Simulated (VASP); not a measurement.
## I: single point with LDA

Crystal: I.

```
I
1.0
     2.65374    0.00000    0.00000
     0.00000    2.65374    0.00000
     0.00000    0.00000    2.65374
I
1
Direct
  0.00000 0.00000 0.00000
```

```yaml
Program: VASP 6.6.1
Task: single point
Functional: LDA
Potentials_or_basis: VASP PAW LDA potentials, release 64 (I)
Cutoff: 500 eV
k_mesh: 20 × 20 × 20
Occupations: fermi-dirac, width 0.05 eV
Spin: no spin polarisation
```

```yaml
Pressure: 104.7 GPa
Band_gap_on_the_k_mesh: zero (an odd number of electrons rules out a gap without spin polarisation)
```

Levels at points of the mesh, in eV from the Fermi level:
```csv
k point,band 2,band 3,band 4,band 5,band 6,band 7
"(0.00, 0.00, 0.00)",-0.44,-0.44,-0.44,4.14,4.14,7.63
"(0.50, 0.00, 0.00)",-12.70,2.49,2.49,6.98,8.95,9.57
"(0.50, 0.50, 0.00)",-9.95,-9.95,-2.07,5.67,11.89,11.89
"(0.50, 0.50, 0.50)",-7.33,-7.33,-7.33,1.45,1.45,1.45
```

It took 25 s on 1 thread of Intel Xeon 8481C (shared host), peak memory 0.15 GiB.

Caveat: the cell stands under pressure; spin-orbit coupling is left out, which moves the levels of the heavy elements; an odd number of electrons without spin polarisation forces a metal; a magnetic or distorted state may lie lower.
